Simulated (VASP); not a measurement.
A run of VASP 6.6.1 is set up as follows.

INCAR

```
ALGO     = Normal         # electronic algorithm
EDIFF    = 1E-6           # SCF threshold, eV
ENCUT    = 650            # plane-wave cutoff, eV
GGA      = PE             # functional
GGA_COMPAT= False        
ISIF     = 2              # what is computed and relaxed
ISMEAR   = 0              # smearing method
LASPH    = True           # aspherical terms in the spheres
LCHARG   = False          # write CHGCAR
LREAL    = False          # projectors in reciprocal space
LWAVE    = False          # write WAVECAR
NBANDS   = 26             # bands
NELM     = 120            # most SCF steps
PREC     = Accurate       # precision mode
SIGMA    = 0.1            # smearing width, eV
```

Contents of KPOINTS:

```
k-points
0
Gamma
  5 4 3
```

File POSCAR:

```
Li2Pt2Au
1.0
    0.0000000000      3.3457380000      0.0000000000
    4.2060700000      0.0000000000      0.0000000000
    2.1030350000      1.6728690000     -5.2598370000
Au Li Pt
1 2 2
Direct
    0.0157429413      0.0985736283      0.0026458995
    0.4048571534      0.2873107088      0.1808767078
    0.2727989891      0.6946302227      0.8532348056
    0.7532467750      0.2386532836      0.5288026986
    0.2423257856      0.6624644116      0.4673123901
```

Potentials or basis: VASP PAW PBE potentials, release 64 (Au, Li_sv, Pt).

Command:

```sh
$ cat potpaw_PBE.64/Au/POTCAR potpaw_PBE.64/Li_sv/POTCAR potpaw_PBE.64/Pt/POTCAR > POTCAR
$ mpirun -np 1 vasp_std > vasp.out
```

(1) What does it give for the band gap on the k mesh?

(2) Predict the pressure.

(3) What does it give for the largest force?

Answers

(1) zero (an odd number of electrons rules out a gap without spin polarisation).

(2) 15.9 GPa.

(3) 5.782 eV/Å.

Caveat: the k points lie up to 0.40 Å⁻¹ apart, too coarse for converged energies and pressures of a metal; spin-orbit coupling is left out, which moves the levels of the heavy elements; forces of over 1 eV/Å act on the atoms, so gaps and moduli don't describe the material at rest.

Cost: the PBE single point behind this (5 atoms in its input) took 73 s (wall time) on one MPI rank of Intel Xeon 8481C. The host was shared with other jobs, which can slow a run.
